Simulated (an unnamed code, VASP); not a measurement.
# NiO: VASP beside the unnamed code

Contents of INCAR:

```
SYSTEM = NiO
PREC     = Accurate       ! precision mode
ENCUT    = 1340           ! plane-wave cutoff, eV
EDIFF    = 1E-6           ! SCF threshold, eV
ISMEAR   = -1             ! smearing method
SIGMA    = 0.05           ! smearing width, eV
LREAL    = .FALSE.        ! projectors in reciprocal space
LASPH    = .TRUE.         ! aspherical terms in the spheres
NELM     = 200            ! most SCF steps
ALGO     = Normal         ! electronic algorithm
ISIF     = 2              ! what is computed and relaxed
LWAVE    = .FALSE.        ! write WAVECAR
LCHARG   = .FALSE.        ! write CHGCAR
ISPIN    = 2              ! spin polarisation
MAGMOM   = 1 0            ! initial moments
LORBIT   = 11             ! projections on sites
LMAXMIX  = 4              ! l up to which the mixer works
GGA      = PE             ! functional
NBANDS   = 23             ! bands
GGA_COMPAT= .FALSE.
```

KPOINTS

```
Automatic mesh
0
G
  11 11 11
  0 0 0
```

POSCAR

```
NiO
1.0
    2.5537379567      0.0000000000      0.0000000000
    0.0000000000      2.5537379567      0.0000000000
    0.0000000000      0.0000000000      2.5537379567
Ni O
1 1
Direct
    0.0000000000      0.0000000000      0.0000000000
    0.5000000000      0.5000000000      0.5000000000
```

The input input.yaml:

```yaml
crystal:
  lattice:
    - [2.5537379567, 0.0, 0.0]
    - [0.0, 2.5537379567, 0.0]
    - [0.0, 0.0, 2.5537379567]
  atoms:
    - { symbol: Ni, position: [0.0, 0.0, 0.0], spin: 1.0 }
    - { symbol: O, position: [0.5, 0.5, 0.5] }
hamiltonian:
  xc: pbe
  pseudopotentials: { kind: paw }
magnetization:
  spin_polarized: true
kpoints:
  mp_grid: { grid: [11, 11, 11] }
scf:
  occupations: { method: fermi_dirac, width: 0.05 }
output:
  forces: true
  stress: true
  eigenvalues: true
```

Alike in both runs: task single point; functional PBE; k mesh 11 × 11 × 11; occupations fermi-dirac, width 0.05 eV; collinear spin.

|  | VASP | unnamed code |
| --- | --- | --- |
| version | VASP 6.6.1 | unnamed code |
| potentials or method | VASP PAW PBE potentials, release 64 (Ni_sv_GW, O_h) | unnamed-code PAW |
| plane-wave cutoff (eV) | 1340 | 420 |
| valence electrons in the cell | 24 | 24 |

The unnamed code gave:

- gap on the k mesh at the Fermi level (eV): none
- pressure (GPa): 13.8
- net moment per atom (μB): 0.88
- size of the moment on the site where the two differ most (μB): 0.46

Problem. What did VASP give for the same quantities?

Solution. gap on the k mesh at the Fermi level (eV): none; pressure (GPa): 12.4; net moment per atom (μB): 0.87; size of the moment on the site where the two differ most (μB): 0.33.

Site moments also hang on the region over which each program counts them. A gap of «none» marks a metal or a gap that the smearing closes.

Time and hardware:

- unnamed code: 3.3 s of wall time on 1 thread of an Intel Xeon at 2.3 GHz, started by `dft run input.yaml --threads 1 --pin off --max-ram 3584MiB --backend cpu --events-out ev --progress --plain --runs-dir out`.

Each time is that of a single run on a shared host, so it is rough. A run may also have computed things that aren't shown. The unnamed code was a development build.
